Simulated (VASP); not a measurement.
# MgB2 (P6/mmm) in VASP: a series of runs, part 2 of 2

VASP 6.6.1. The steps go on from the part before.

## (4) Electric field gradients, LDA (zz strain of +1 %)

Input file INCAR:

```
SYSTEM = MgB2
ALGO = Normal ; EDIFF = 1E-8
ENCUT = 520 ; GGA = CA
GGA_COMPAT = .False. ; ISIF = 2
ISMEAR = -1 ; LASPH = .True.
LCHARG = .False. ; LEFG = .True.
LREAL = .False. ; LWAVE = .False.
NBANDS = 11 ; NELM = 120
PREC = Accurate ; SIGMA = 0.05
```

Input file KPOINTS:

```
k-points
0
Gamma
  12 12 9
  0 0 0
```

Input file POSCAR:

```
MgB2
1.0
    3.0850007055      0.0000000000      0.0000000000
   -1.5425003528      2.6716889817      0.0000000000
    0.0000000000      0.0000000000      3.5582300000
Mg B
1 2
Direct
    0.0000000000      0.0000000000      0.0000000000
    0.3333333333      0.6666666667      0.5000000000
    0.6666666667      0.3333333333      0.5000000000
```

Potentials or basis: VASP PAW LDA potentials, release 64 (Mg, B).

The run is started by

```console
> cat potpaw_LDA.64/Mg/POTCAR potpaw_LDA.64/B/POTCAR > POTCAR
> mpirun -np 1 vasp_std > vasp.out
```

OUTCAR:

```text
SYSTEM = MgB2
   EDIFF = 1E-8
   ENCUT = 520
   GGA = CA
   ISIF = 2
   ISMEAR = -1
   LASPH = .True.
   LREAL = .False.
   NELM = 120
   PREC = Accurate

 ion  position               nearest neighbor table
   1  0.000  0.000  0.000-   2 2.52   3 2.52   2 2.52   3 2.52   3 2.52   3 2.52   2 2.52   2 2.52
                             3 2.52   3 2.52   2 2.52   2 2.52
   2  0.333  0.667  0.500-   3 1.78   3 1.78   3 1.78   1 2.52   1 2.52   1 2.52   1 2.52   1 2.52
                             1 2.52
   3  0.667  0.333  0.500-   2 1.78   2 1.78   2 1.78   1 2.52   1 2.52   1 2.52   1 2.52   1 2.52
                             1 2.52

  LATTYP: Found a hexagonal cell.
 ALAT       =     3.0850007055
 C/A-ratio  =     1.1533968189

  Lattice vectors:

 A1 = (   3.0850007055,   0.0000000000,   0.0000000000)
 A2 = (  -1.5425003528,   2.6716889817,   0.0000000000)
 A3 = (   0.0000000000,   0.0000000000,   3.5582300000)

Analysis of symmetry for initial positions (statically):
=====================================================================
 Subroutine PRICEL returns:
 Original cell was already a primitive cell.

 Routine SETGRP: Setting up the symmetry group for a
 hexagonal supercell.

 Subroutine GETGRP returns: Found 24 space group operations
 (whereof 24 operations were pure point group operations)
 out of a pool of 24 trial point group operations.

The static configuration has the point symmetry D_6h.

Analysis of symmetry for dynamics (positions and initial velocities):
=====================================================================
 Subroutine PRICEL returns:
 Original cell was already a primitive cell.

 Routine SETGRP: Setting up the symmetry group for a
 hexagonal supercell.

 Subroutine GETGRP returns: Found 24 space group operations
 (whereof 24 operations were pure point group operations)
 out of a pool of 24 trial point group operations.

The dynamic configuration has the point symmetry D_6h.

 Subroutine INISYM returns: Found 24 space group operations
 (whereof 24 operations are pure point group operations),
 and found     1 'primitive' translations

----------------------------------------------------------------------------------------

                                     Primitive cell

  volume of cell :      29.3275

  direct lattice vectors                    reciprocal lattice vectors
     3.085000706  0.000000000  0.000000000     0.324149034  0.187147532  0.000000000
    -1.542500353  2.671688982  0.000000000     0.000000000  0.374295065  0.000000000
     0.000000000  0.000000000  3.558230000     0.000000000  0.000000000  0.281038606

  length of vectors
     3.085000706  3.085000706  3.558230000     0.374295065  0.374295065  0.281038606

  position of ions in fractional coordinates (direct lattice)
     0.000000000  0.000000000  0.000000000
[... 97 lines left out ...]
   IALGO  =     38    algorithm
   IMIX   =      4    mixing-type and parameters
     AMIX     =   0.40;   BMIX     =  1.00
     AMIX_MAG =   1.60;   BMIX_MAG =  1.00
  volume/ion in A,a.u.               =       9.78        65.97
  Fermi-wavevector in a.u.,A,eV,Ry     =   1.061728  2.006374 15.337378  1.127265
  Thomas-Fermi vector in A             =   2.197154
   LORBIT       =      0    0 simple, 1 ext, 2 COOP (PROOUT), +10 PAW based schemes
   GGA     = CA    functional components
   LHFCALC =     F    Hartree Fock is set to
   AEXX    =    0.0000 exact exchange contribution
   IVDW    =     0    specifies the selected vdW correction
   LEPSILON=     F    determine dielectric tensor
   LRPA    =     F    only Hartree local field effects (RPA)
 non-spin polarized calculation
  energy-cutoff  :      520.00
  volume of cell :       29.33
 maximum number of plane-waves:       804
 NGX is ok and might be reduce to    24

 number of electron       8.0000000 magnetization

 Free energy of the ion-electron system (eV)
  ---------------------------------------------------
  ext. energy  EPLUGINS =         0.00000000
  ---------------------------------------------------
  free energy    TOTEN  =       -17.23708232 eV

  energy without entropy =      -17.23238992  energy(sigma->0) =      -17.23473612

 E-fermi :   5.1071     XC(G=0): -11.0525

 val. band max:        5.0974104346   @ k =   0.0833   0.0000   0.2222
 cond. band min:       5.1186014026   @ k =   0.2500   0.2500   0.0000
 fundamental gap:      0.0211909680
 Fermi energy:         5.1070536282

 k-point     1 :       0.0000    0.0000    0.0000
  band No.  band energies     occupation
      1      -7.0940      2.00000
      2       2.1354      2.00000
      3       5.5339      0.00039
      4       5.5339      0.00039
      5       6.6054      0.00000
      6      11.4653      0.00000
      7      11.4653      0.00000
      8      13.4110      0.00000
      9      14.9305      0.00000
     10      17.6832      0.00000
     11      21.0231      0.00000
[... 309 lines left out ...]
 k-point    24 :       0.3333    0.0000    0.1111
  band No.  band energies     occupation
      1      -5.1101      2.00000
      2       0.2365      2.00000
      3       3.2256      2.00000
      4       3.4915      2.00000
      5       8.8869      0.00000
      6       9.6622      0.00000
      7      10.4788      0.00000
      8      14.3199      0.00000
      9      16.8921      0.00000
     10      17.5216      0.00000
     11      17.8363      0.00000

 [... further k-points ...]

------------------------ aborting loop because EDIFF is reached ----------------------------------------

  FORCE on cell =-STRESS in cart. coord.  units (eV):
  Direction    XX          YY          ZZ          XY          YZ          ZX
  --------------------------------------------------------------------------------------
  -------------------------------------------------------------------------------------
  Total       -1.6019713     -1.6019713     -1.7965792      0.0000000      0.0000000      0.0000000
  in kB      -87.5165386    -87.5165386    -98.1480718      0.0000000      0.0000000      0.0000000
  external PRESSURE =     -91.0603830 kB  Pullay stress =       0.0000000 kB

 VOLUME and BASIS-vectors are now :
 -----------------------------------------------------------------------------
  energy-cutoff  :      520.00
  volume of cell :       29.33
      direct lattice vectors                 reciprocal lattice vectors
     3.085000706  0.000000000  0.000000000     0.324149034  0.187147532  0.000000000
    -1.542500353  2.671688982  0.000000000     0.000000000  0.374295065  0.000000000
     0.000000000  0.000000000  3.558230000     0.000000000  0.000000000  0.281038606

 POSITION                                       TOTAL-FORCE (eV/Angst)
 -----------------------------------------------------------------------------------
      0.00000      0.00000      0.00000         0.000000     -0.000000      0.000000
     -0.00000      1.78113      1.77912         0.000000     -0.000000      0.000000
      1.54250      0.89056      1.77912        -0.000000      0.000000     -0.000000
 -----------------------------------------------------------------------------------
    total drift:                                0.000000     -0.000000      0.000000

  FREE ENERGIE OF THE ION-ELECTRON SYSTEM (eV)
  ---------------------------------------------------
  free  energy   TOTEN  =       -17.2370823225 eV

  energy  without entropy=      -17.2323899238  energy(sigma->0) =      -17.23473612

 Electric field gradients (V/A^2)
---------------------------------------------------------------------
 ion       V_xx      V_yy      V_zz      V_xy      V_xz      V_yz
---------------------------------------------------------------------
   1       0.145     0.145    -0.291    -0.000    -0.000    -0.000
   2     -10.101   -10.101    20.202     0.000     0.000    -0.000
   3     -10.101   -10.101    20.202     0.000     0.000     0.000
---------------------------------------------------------------------

 Electric field gradients after diagonalization (V/A^2)
 (convention: |V_zz| > |V_xx| > |V_yy|)
----------------------------------------------------------------------
 ion       V_xx      V_yy      V_zz     asymmetry (V_yy - V_xx)/ V_zz
----------------------------------------------------------------------
   1       0.145     0.145    -0.291       0.000
   2     -10.101   -10.101    20.202       0.000
   3     -10.101   -10.101    20.202       0.000
----------------------------------------------------------------------

           NMR quadrupolar parameters

 Cq : quadrupolar parameter    Cq=e*Q*V_zz/h
 eta: asymmetry parameters     (V_yy - V_xx)/ V_zz
 Q  : nuclear electric quadrupole moment in mb (millibarn)
----------------------------------------------------------------------
 ion       Cq(MHz)       eta       Q (mb)
----------------------------------------------------------------------
   1      -0.001       0.000       1.000
   2       0.049       0.000       1.000
   3       0.049       0.000       1.000
----------------------------------------------------------------------
```

OSZICAR:

```text
N       E                     dE             d eps       ncg     rms          rms(c)
DAV:   1     0.107323828229E+01    0.10732E+01   -0.38484E+03  2266   0.614E+02
DAV:   2    -0.185985894074E+02   -0.19672E+02   -0.18576E+02  2713   0.104E+02
DAV:   3    -0.191081766039E+02   -0.50959E+00   -0.50536E+00  2696   0.138E+01
DAV:   4    -0.191093090146E+02   -0.11324E-02   -0.11314E-02  2428   0.726E-01
DAV:   5    -0.191093126567E+02   -0.36421E-05   -0.36419E-05  2655   0.410E-02    0.518E+00
DAV:   6    -0.174966986872E+02    0.16126E+01   -0.21316E+00  2377   0.659E+00    0.231E+00
DAV:   7    -0.172471968644E+02    0.24950E+00   -0.10735E+00  2450   0.467E+00    0.683E-01
DAV:   8    -0.172478993557E+02   -0.70249E-03   -0.13938E-01  2317   0.191E+00    0.407E-01
DAV:   9    -0.172373231484E+02    0.10576E-01   -0.24195E-02  2315   0.692E-01    0.744E-02
DAV:  10    -0.172370856252E+02    0.23752E-03   -0.17061E-03  2569   0.219E-01    0.196E-02
DAV:  11    -0.172370830916E+02    0.25336E-05   -0.38795E-05  2315   0.402E-02    0.383E-03
DAV:  12    -0.172370824612E+02    0.63038E-06   -0.48648E-06  2420   0.959E-03    0.182E-03
DAV:  13    -0.172370823231E+02    0.13803E-06   -0.42663E-07  2333   0.340E-03    0.233E-04
DAV:  14    -0.172370823225E+02    0.69559E-09   -0.12977E-08  2223   0.751E-04
   1 F= -.17237082E+02 E0= -.17234736E+02  d E =-.469240E-02
```

Wall time 26 s (1 thread of Intel Xeon 8481C, shared host); peak memory 0.15 GiB.

What came out:

```
Free energy                             : -17.2371 eV
Pressure                                : -9.1 GPa
Band gap on the k mesh                  : zero (bands 4 and 5 overlap by 3.61 eV)
Largest electric field gradient by atom : Mg -0.3; B +20.2 V/Å²
```

Stress tensor (GPa, compression positive):
```
-8.75  0.00  0.00
 0.00 -8.75  0.00
 0.00  0.00 -9.81
```

Electric field gradients, principal values (V/Å²):
```
atom    least   middle  greatest (by size)
1 Mg    0.145    0.145              -0.291
 2 B  -10.101  -10.101              20.202
 3 B  -10.101  -10.101              20.202
```

Caveat: the cell differs from its parent crystal (zz strain of +1 %); the cell stands under tension; without QUAD_EFG the Cq values of the log hold for a quadrupole moment of 1 mb, not for the nuclei.

## (5) Summary

| cell | gap on the mesh (eV) | pressure (GPa) |
| --- | --- | --- |
| a = 3.147, b = 3.147, c = 3.523 Å, angles 90.0, 90.0, 120.0°, 3 atoms | none | -13.9 |
| a = 3.085, b = 3.085, c = 3.488 Å, angles 90.0, 90.0, 120.0°, 3 atoms | none | -7.2 |
| a = 3.085, b = 3.085, c = 3.558 Å, angles 90.0, 90.0, 120.0°, 3 atoms | none | -9.1 |

Alike in all rows: task electric field gradients; level LDA; potentials or basis VASP PAW LDA potentials, release 64 (Mg, B); no spin polarisation; k mesh 12 × 12 × 9; cutoff (eV) 520; smearing fermi-dirac 0.05 eV.

Caveats: the cell stands under tension (at least some runs); the stress differs along the axes, from -17 to -8 GPa (at least some runs).

Absolute energies hang on the potentials; compare differences alone.

The gap in the log of VASP goes by the Fermi energy; the results here count the filled bands.